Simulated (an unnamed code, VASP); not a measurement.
# One calculation of Ge, two programs

INCAR

```
SYSTEM = Ge
PREC     = Accurate       ! precision mode
ENCUT    = 520            ! plane-wave cutoff, eV
EDIFF    = 1E-7           ! SCF threshold, eV
ISMEAR   = 0              ! smearing method
SIGMA    = 0.15           ! smearing width, eV
LREAL    = .False.        ! projectors in reciprocal space
LASPH    = .True.         ! aspherical terms in the spheres
NELM     = 100            ! most SCF steps
ALGO     = Fast           ! electronic algorithm
ISIF     = 2              ! what is computed and relaxed
LWAVE    = .False.        ! write WAVECAR
LCHARG   = .False.        ! write CHGCAR
GGA      = PS             ! functional
NBANDS   = 21             ! bands
```

File KPOINTS:

```
regular mesh
0
Gamma
  26 26 26
  0 0 0
```

The input POSCAR:

```
Ge
1.0
   -2.7064809576      2.7047377000      1.2533717875
    2.7064809576     -2.7047377000      1.2533717875
    2.7064809576      2.7047377000     -1.2533717875
Ge
2
Direct
    0.1246462076      0.8746462076      0.2500000000
    0.8753537924      0.1253537924      0.7500000000
```

Input for the unnamed code:

```yaml
crystal:
  lattice:
    - [-2.7064809576, 2.7047377, 1.2533717875]
    - [2.7064809576, -2.7047377, 1.2533717875]
    - [2.7064809576, 2.7047377, -1.2533717875]
  atoms:
    - { symbol: Ge, position: [0.1246462076, 0.8746462076, 0.25] }
    - { symbol: Ge, position: [0.8753537924, 0.1253537924, 0.75] }
basis:
  ecutwfc: 420
kpoints:
  mp_grid: { grid: [26, 26, 26] }
hamiltonian:
  xc: pbesol
scf:
  occupations: { method: gaussian, width: 0.15 }
output:
  forces: true
  stress: true
  eigenvalues: true
```

Alike in both runs: task single point; functional PBEsol; k mesh 26 × 26 × 26; occupations gaussian, width 0.15 eV; no spin polarisation.

```csv
,VASP,unnamed code
version,VASP 6.6.1,unnamed code
potentials or method,"VASP PAW PBE potentials, release 64 (Ge_d)","scalar-relativistic, plane waves, PAW"
plane-wave cutoff (eV),520,420
valence electrons in the cell,28,28
```

The unnamed code gave:

| Quantity | Value |
| --- | --- |
| gap on the k mesh at the Fermi level (eV) | none |
| pressure (GPa) | 3.1 |
| traceless stress, the component that is largest in VASP (GPa) | 13.10 |

Question: What did VASP give for the same quantities?

Answer: gap on the k mesh at the Fermi level (eV): none; pressure (GPa): 3.1; traceless stress, the component that is largest in VASP (GPa): 13.08.

VASP's potentials were made for PBE, not for PBEsol. A gap of «none» marks a metal or a gap that the smearing closes.

Cost of the runs:

|  | unnamed code | VASP |
| --- | --- | --- |
| wall time | 34 s | not given |
| run on | 1 thread | 1 core |
| processor | Intel Xeon 6975P-C (Granite Rapids) | virtual AMD Turin |
| launch command | `dft run input.yaml --threads 1 --pin off --max-ram 2560MiB --backend cpu --events-out ev --progress --plain --runs-dir out` | `mpirun -np 1 vasp_std > vasp.out` |

Each time is that of a single run on a shared host, so it is rough. A time includes anything else that the run computed. The unnamed code was a development build. These times show the scale of the cost.
